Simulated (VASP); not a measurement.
# Ga2SbP (R3m) in VASP: further runs

Runs on Ga2SbP. Level: PBE. Tasks: single point.

Program: VASP 6.6.1. These are calculated values, not measurements. Logs are shortened: lines on timing, memory, paths and dates and some standing lists are left out, and cuts for length are marked.

### 1 The cell of the first run

It takes space group R3m (No. 160, trigonal). The conventional cell has a = 4.146 Å, b = 4.146 Å, c = 20.388 Å, α = 90.00°, β = 90.00°, γ = 120.00°. Ga (site symmetry 3m) has 3 P at 2.50 Å and 1 Sb at 2.68 Å within 3.3 Å. Ga (site symmetry 3m) has 1 P at 2.38 Å and 3 Sb at 2.60 Å within 3.1 Å. Within 3.4 Å of Sb (site symmetry 3m) lie 4 Ga at 2.60 to 2.68 Å. Within 3.1 Å of P (site symmetry 3m) lie 4 Ga at 2.38 to 2.50 Å.

### 2 Single point, PBE

INCAR

```
PREC = Accurate
ENCUT = 500
EDIFF = 1E-6
ISMEAR = 0
SIGMA = 0.1
LREAL = F
LASPH = T
NELM = 120
ALGO = Normal
ISIF = 2
LWAVE = F
LCHARG = F
GGA = PE
NBANDS = 26
GGA_COMPAT = F
```

KPOINTS

```
Automatic mesh
0
Gamma
  12 12 12
```

POSCAR

```
Ga2SbP
1.0
    2.0728957804      1.1967869368      6.7960988282
   -2.0728957804      1.1967869368      6.7960988282
    0.0000000000     -2.3935738736      6.7960988282
Ga Sb P
2 1 1
Direct
    0.0071136276      0.0071136276      0.0071136276
    0.4920883242      0.4920883242      0.4920883242
    0.8754672562      0.8754672562      0.8754672562
    0.3753308020      0.3753308020      0.3753308020
```

Potentials or basis: VASP PAW PBE potentials, release 64 (Ga_d, Sb, P).

On the command line:

```console
$ cat potpaw_PBE.64/Ga_d/POTCAR potpaw_PBE.64/Sb/POTCAR potpaw_PBE.64/P/POTCAR > POTCAR
$ mpirun -np 1 vasp_std > vasp.out
```

OUTCAR:

```text
PREC = Accurate
   ENCUT = 500
   EDIFF = 1E-6
   ISMEAR = 0
   LREAL = F
   LASPH = T
   NELM = 120
   ISIF = 2
   GGA = PE

 ion  position               nearest neighbor table
   1  0.007  0.007  0.007-   4 2.50   4 2.50   4 2.50   3 2.68
   2  0.492  0.492  0.492-   4 2.38   3 2.60   3 2.60   3 2.60
   3  0.875  0.875  0.875-   2 2.60   2 2.60   2 2.60   1 2.68
   4  0.375  0.375  0.375-   2 2.38   1 2.50   1 2.50   1 2.50

  LATTYP: Found a trigonal (rhomboedric) cell.
 ALAT       =     7.2052866127
 COS(alpha) =     0.8344678298

  Lattice vectors:

 A1 = (   2.0728957804,   1.1967869368,   6.7960988282)
 A2 = (  -2.0728957804,   1.1967869368,   6.7960988282)
 A3 = (   0.0000000000,  -2.3935738736,   6.7960988282)

Analysis of symmetry for initial positions (statically):
=====================================================================
 Subroutine PRICEL returns:
 Original cell was already a primitive cell.

 Routine SETGRP: Setting up the symmetry group for a
 trigonal (rhombohedral) supercell.

 Subroutine GETGRP returns: Found  6 space group operations
 (whereof  6 operations were pure point group operations)
 out of a pool of 12 trial point group operations.

The static configuration has the point symmetry C_3v.

Analysis of symmetry for dynamics (positions and initial velocities):
=====================================================================
 Subroutine PRICEL returns:
 Original cell was already a primitive cell.

 Routine SETGRP: Setting up the symmetry group for a
 trigonal (rhombohedral) supercell.

 Subroutine GETGRP returns: Found  6 space group operations
 (whereof  6 operations were pure point group operations)
 out of a pool of 12 trial point group operations.

The dynamic configuration has the point symmetry C_3v.

 Subroutine INISYM returns: Found  6 space group operations
 (whereof  6 operations are pure point group operations),
 and found     1 'primitive' translations

----------------------------------------------------------------------------------------

                                     Primitive cell

  volume of cell :     101.1592

  direct lattice vectors                    reciprocal lattice vectors
[... 86 lines left out ...]
   LNONCOLLINEAR =      F non collinear calculations
   LSORBIT =      F    spin-orbit coupling
   LASPH  =      T    aspherical Exc in radial PAW
   ENCUT  =  500.0 eV  36.75 Ry    6.06 a.u.  13.14 13.14 13.14*2*pi/ulx,y,z
   NELM   =    120;   NELMIN=  2; NELMDL= -5     # of ELM steps
   EDIFF  = 0.1E-05   stopping-criterion for ELM
   LREAL  =      F    real-space projection
   EDIFFG = 0.1E-04   stopping-criterion for IOM
   NSW    =      0    number of steps for IOM
   IBRION =     -1    ionic relax: 0-MD 1-quasi-New 2-CG
   NFREE  =      0    steps in history (QN), initial steepest desc. (CG)
   ISIF   =      2    stress and relaxation
   ISYM   =      2    0-nonsym 1-usesym 2-fastsym
   POTIM  = 0.5000    time-step for ionic-motion
   TEBEG  =    0.0;   TEEND  =   0.0 temperature during run
   PSTRESS=    0.0 pullay stress
   NELECT =      36.0000    total number of electrons
   NUPDOWN=      -1.0000    fix difference up-down
   EMIN   =  10.00;   EMAX   =-10.00  energy-range for DOS
   EFERMI =   0.00;   METHOD = LEGACY
   ISMEAR =     0;   SIGMA  =   0.10  broadening in eV -4-tet -1-fermi 0-gaus
   EFERMI_NEDOS =   21; number of points for ismear=-14 and -15
   IALGO  =     38    algorithm
   IMIX   =      4    mixing-type and parameters
     AMIX     =   0.40;   BMIX     =  1.00
     AMIX_MAG =   1.60;   BMIX_MAG =  1.00
  volume/ion in A,a.u.               =      25.29       170.66
  Fermi-wavevector in a.u.,A,eV,Ry     =   1.160132  2.192331 18.312153  1.345905
  Thomas-Fermi vector in A             =   2.296717
   LORBIT       =      0    0 simple, 1 ext, 2 COOP (PROOUT), +10 PAW based schemes
   GGA     = PE    functional components
   LHFCALC =     F    Hartree Fock is set to
   AEXX    =    0.0000 exact exchange contribution
   IVDW    =     0    specifies the selected vdW correction
   LEPSILON=     F    determine dielectric tensor
   LRPA    =     F    only Hartree local field effects (RPA)
 non-spin polarized calculation
 Gauss-broadening in eV      SIGMA  =   0.10
  energy-cutoff  :      500.00
  volume of cell :      101.16
 maximum number of plane-waves:      2598
 NGX is ok and might be reduce to    54
   NGX = 27   NGY = 27   NGZ = 27

 number of electron      35.9999997 magnetization

 Free energy of the ion-electron system (eV)
  ---------------------------------------------------
  ext. energy  EPLUGINS =         0.00000000
  ---------------------------------------------------
  free energy    TOTEN  =       -16.15957093 eV

  energy without entropy =      -16.15854354  energy(sigma->0) =      -16.15905723

 E-fermi :   4.8300     XC(G=0):  -9.2629

 val. band max:        4.8299942466   @ k =   0.5000   0.5000   0.5000
 cond. band min:       4.8793100651   @ k =   0.0833   0.0833   0.0833
 fundamental gap:      0.0493158186
 Fermi energy:         4.8300105939

 k-point     1 :       0.0000    0.0000    0.0000
  band No.  band energies     occupation
      1     -10.5931      2.00000
      2     -10.5557      2.00000
      3     -10.5557      2.00000
      4     -10.5134      2.00000
      5     -10.5134      2.00000
      6     -10.2017      2.00000
[... 685 lines left out ...]
     25      11.1774      0.00000
     26      11.7133      0.00000

 [... further k-points ...]

------------------------ aborting loop because EDIFF is reached ----------------------------------------

  FORCE on cell =-STRESS in cart. coord.  units (eV):
  Direction    XX          YY          ZZ          XY          YZ          ZX
  --------------------------------------------------------------------------------------
  -------------------------------------------------------------------------------------
  Total        0.0473003      0.0473003      0.0416261     -0.0000000     -0.0000000      0.0000000
  in kB        0.7491512      0.7491512      0.6592817     -0.0000000     -0.0000000      0.0000000
  external PRESSURE =       0.7191947 kB  Pullay stress =       0.0000000 kB

 VOLUME and BASIS-vectors are now :
 -----------------------------------------------------------------------------
  energy-cutoff  :      500.00
  volume of cell :      101.16
      direct lattice vectors                 reciprocal lattice vectors
     2.072895780  1.196786937  6.796098828     0.241208461  0.139261770  0.049047747
    -2.072895780  1.196786937  6.796098828    -0.241208461  0.139261770  0.049047747
     0.000000000 -2.393573874  6.796098828     0.000000000 -0.278523539  0.049047747

 POSITION                                       TOTAL-FORCE (eV/Angst)
 -----------------------------------------------------------------------------------
      0.00000      0.00000      0.14503         0.000000     -0.000000      0.005337
      0.00000      0.00000     10.03284         0.000000      0.000000     -0.007769
      0.00000      0.00000     17.84929         0.000000      0.000000      0.001074
      0.00000      0.00000      7.65236         0.000000     -0.000000      0.001359
 -----------------------------------------------------------------------------------
    total drift:                               -0.000000     -0.000000     -0.001174

  FREE ENERGIE OF THE ION-ELECTRON SYSTEM (eV)
  ---------------------------------------------------
  free  energy   TOTEN  =       -16.1595709309 eV

  energy  without entropy=      -16.1585435383  energy(sigma->0) =      -16.15905723
```

Wall time 30 min (1 thread of Oxide Virtual Turin-like, shared host); peak memory 0.7 GiB.

What came out:

| Property | Result |
| --- | --- |
| Free energy | -16.1596 eV |
| Pressure | 0.1 GPa |
| Largest force | 0.008 eV/Å |
| Band gap on the k mesh | zero (bands 18 and 19 overlap by 0.15 eV) |

Forces on the atoms (eV/Å):
```
Ga   0.000  0.000  0.005
Ga   0.000  0.000 -0.008
Sb   0.000  0.000  0.001
P    0.000  0.000  0.001
```

Levels at points of the mesh, in eV from the Fermi level:
```tsv
k point	band 15	band 16	band 17	band 18	band 19	band 20	band 21	band 22
(0.00, 0.00, 0.00)	-1.89	-0.70	-0.51	0.07	0.07	1.18	2.82	2.82
(0.50, 0.00, 0.00)	-3.62	-3.31	-2.86	-1.73	1.09	2.08	3.64	3.91
(0.50, 0.50, 0.00)	-3.09	-2.99	-1.48	-1.25	0.28	0.94	1.13	3.75
(0.50, 0.50, 0.50)	-1.80	-1.80	-0.25	-0.25	0.00	1.86	3.45	3.45
```

Caveat: semilocal functionals underestimate gaps, and a narrow one can read as zero; spin-orbit coupling is left out, which moves the levels of the heavy elements.

### 3 Single point, PBE

INCAR

```
SYSTEM = Ga2SbP
ALGO = Normal
EDIFF = 1E-6
ENCUT = 500
GGA = PE
GGA_COMPAT = .False.
ISIF = 2
ISMEAR = -1
LASPH = .True.
LCHARG = .False.
LREAL = .False.
LWAVE = .False.
NBANDS = 26
NELM = 120
PREC = Accurate
SIGMA = 0.15
```

KPOINTS

```
k-points
0
Gamma
  12 12 12
  0 0 0
```

POSCAR

```
Ga2SbP
1.0
    2.0732094739      1.1969680478      6.8010762036
   -2.0732094739      1.1969680478      6.8010762036
    0.0000000000     -2.3939360956      6.8010762036
Ga Sb P
2 1 1
Direct
    0.0073119289      0.0073119289      0.0073119289
    0.4918774849      0.4918774849      0.4918774849
    0.8755798937      0.8755798937      0.8755798937
    0.3752307025      0.3752307025      0.3752307025
```

Potentials or basis: VASP PAW PBE potentials, release 64 (Ga_d, Sb, P).

On the command line:

```console
$ cat potpaw_PBE.64/Ga_d/POTCAR potpaw_PBE.64/Sb/POTCAR potpaw_PBE.64/P/POTCAR > POTCAR
$ mpirun -np 1 vasp_std > vasp.out
```

Run time: 28 min. Hardware: 1 thread of Oxide Virtual Turin-like, shared host; peak memory 0.7 GiB.

Results (log left out):

```
Free energy            : -16.1682 eV
Pressure               : 0.1 GPa
Largest force          : 0.011 eV/Å
Band gap on the k mesh : zero (bands 18 and 19 overlap by 0.15 eV)
```

Forces in eV/Å, atoms in the order of the input:
```
Ga   0.000  0.000  0.006
Ga   0.000  0.000 -0.011
Sb   0.000  0.000  0.002
P    0.000  0.000  0.004
```

Levels at points of the mesh, in eV from the Fermi level:
| k point | band 15 | band 16 | band 17 | band 18 | band 19 | band 20 | band 21 | band 22 |
| --- | --- | --- | --- | --- | --- | --- | --- | --- |
| (0.00, 0.00, 0.00) | -1.93 | -0.74 | -0.56 | 0.03 | 0.03 | 1.13 | 2.78 | 2.78 |
| (0.50, 0.00, 0.00) | -3.66 | -3.35 | -2.90 | -1.77 | 1.05 | 2.03 | 3.59 | 3.87 |
| (0.50, 0.50, 0.00) | -3.13 | -3.03 | -1.52 | -1.29 | 0.24 | 0.89 | 1.08 | 3.71 |
| (0.50, 0.50, 0.50) | -1.84 | -1.84 | -0.29 | -0.29 | -0.04 | 1.82 | 3.41 | 3.41 |

Caveat: semilocal functionals underestimate gaps, and a narrow one can read as zero; spin-orbit coupling is left out, which moves the levels of the heavy elements.

The gap in the log of VASP goes by the Fermi energy; the results here count the filled bands.